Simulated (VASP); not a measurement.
Set up this calculation in VASP 6.6.1, as the native input.

| Property | Result |
| --- | --- |
| Task | single point |
| Functional | PBE-based screened hybrid with 25 % exact exchange |
| Potentials or basis | VASP PAW PBE potentials, release 64 (Ga_d, N) |
| Cutoff | 520 eV |
| k mesh | 6 × 6 × 6 |
| Occupations | fermi-dirac, width 0.05 eV |
| Spin | no spin polarisation |
| Dipole correction | no |
| Grid for exact exchange (PRECFOCK) | Normal |
| Share of exact exchange | 0.25 |
| Further INCAR settings | ALGO = Normal; EDIFF = 1e-07; NBANDS = 16 |
| Screening parameter | 0.3 1/Å |

The system is GaN.

```
Ga N
1.0
     0.00000    2.13524    2.13524
     2.13524    0.00000    2.13524
     2.13524    2.13524    0.00000
Ga N
1 1
Direct
  0.00000 0.00000 0.00000
  0.50000 0.50000 0.50000
```

These files were run (other wordings do the same):

POSCAR

```
GaN
1.0
    0.0000000000      2.1352350000      2.1352350000
    2.1352350000      0.0000000000      2.1352350000
    2.1352350000      2.1352350000      0.0000000000
Ga N
1 1
Direct
    0.0000000000      0.0000000000      0.0000000000
    0.5000000000      0.5000000000      0.5000000000
```

INCAR.step1

```
SYSTEM = GaN
  PREC = Accurate
  ENCUT = 520
  EDIFF = 1E-5
  ISMEAR = -1
  SIGMA = 0.05
  LREAL = .False.
  LASPH = .True.
  NELM = 100
  ALGO = Normal
  ISIF = 2
  LWAVE = .True.
  LCHARG = .False.
  GGA = PE
  NBANDS = 16
```

INCAR.step2

```
SYSTEM = GaN
  PREC = Accurate
  ENCUT = 520
  EDIFF = 1E-7
  ISMEAR = -1
  SIGMA = 0.05
  LREAL = .False.
  LASPH = .True.
  NELM = 100
  ALGO = Normal
  ISIF = 2
  LWAVE = .False.
  LCHARG = .False.
  GGA = PE
  LHFCALC = .True.
  AEXX = 0.25
  HFSCREEN = 0.3
  PRECFOCK = Normal
  ISTART = 1
  NBANDS = 16
```

KPOINTS

```
Automatic mesh
0
Gamma
  6 6 6
  0 0 0
```

Potentials or basis: VASP PAW PBE potentials, release 64 (Ga_d, N).

Command:

```sh
$ cat potpaw_PBE.64/Ga_d/POTCAR potpaw_PBE.64/N/POTCAR > POTCAR
$ cp INCAR.step1 INCAR
$ mpirun -np 1 vasp_std > vasp.out
$ cp INCAR.step2 INCAR
$ mpirun -np 1 vasp_std > vasp.out
```

Results of the run:

```yaml
Pressure: -8.4 GPa
Band_gap_on_the_k_mesh: 1.39 eV (least direct gap 3.41 eV)
```

Caveat: the k points lie up to 0.42 Å⁻¹ apart; the PAW data sets were made with another functional, which shifts forces and pressure a little.

Run time: 34 min on 1 thread of Oxide Virtual Turin-like Processor, on a shared host, peak memory 0.22 GiB.
